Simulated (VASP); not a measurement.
The system is GaH3.

```
Ga H
1.0
     4.58157    0.00000    0.00000
    -2.29078    3.96775    0.00000
     0.00000    0.00000    4.13898
Ga H
2 6
Direct
  0.00000 0.00000 0.00000
  0.00000 0.00000 0.50000
  0.31150 0.31150 0.25000
  0.00000 0.31150 0.75000
  0.68850 0.00000 0.25000
  0.68850 0.68850 0.75000
  0.00000 0.68850 0.25000
  0.31150 0.00000 0.75000
```

- Program: VASP 6.6.1
- Task: relaxation of cell and atoms
- Functional: PBE
- Potentials or basis: VASP PAW PBE potentials, release 64 (Ga_d, H)
- Cutoff: 600 eV
- k mesh: 6 × 6 × 4
- Occupations: gaussian, width 0.1 eV
- Spin: no spin polarisation

At the start: pressure 16.7 GPa; volume 9.41 Å³/atom.

Problem. Where does the relaxation end?

Solution. Over 8 steps the energy falls by 165.6 meV/atom and the volume is 10.66 Å³/atom (+13.3 %); space group P6_3/mcm (No. 193, to 0.1 Å) before and after.

The path:
```
step  energy change (eV)  largest force (eV/Å)  pressure (GPa)  volume (Å³)
   1              0.0000                0.1159           16.71        75.24
   2             -1.1861                0.4042           -0.92        86.04
   3             -1.1964                0.4407           -1.59        86.89
   4             -1.2004                0.5125           -2.56        88.60
   5             -1.2013                0.4929           -2.26        88.11
   6             -1.2964                0.2580           -0.82        86.59
   7             -1.3240                0.0156            0.51        85.06
   8             -1.3247                0.0244            0.43        85.27
```

Final structure:
```cif
data_structure
_symmetry_space_group_name_H-M 'P 1'
_symmetry_Int_Tables_number 1
_cell_length_a 4.5062
_cell_length_b 4.5062
_cell_length_c 4.8491
_cell_angle_alpha 90.000
_cell_angle_beta 90.000
_cell_angle_gamma 120.000
_cell_volume 85.27
loop_
_atom_site_label
_atom_site_type_symbol
_atom_site_fract_x
_atom_site_fract_y
_atom_site_fract_z
_atom_site_occupancy
Ga1 Ga 0.00000 0.00000 0.00000 1
Ga2 Ga 0.00000 0.00000 0.50000 1
H1 H 0.30301 0.30301 0.25000 1
H2 H 0.00000 0.30301 0.75000 1
H3 H 0.69699 0.00000 0.25000 1
H4 H 0.69699 0.69699 0.75000 1
H5 H 0.00000 0.69699 0.25000 1
H6 H 0.30301 0.00000 0.75000 1
```

Caveat: the k points lie up to 0.32 Å⁻¹ apart in the final cell, too coarse for converged energies and pressures of a metal; a cell axis changed by over 15 % at a fixed basis, so the end point is rough.

The PBE cell relaxation behind this (8 atoms in its input) took 5.1 min (wall time) on one MPI rank of AMD EPYC 7R43 (Zen 3). Launch command: `mpirun -np 1 vasp_std > vasp.out`. The host was shared, so the time is rough.
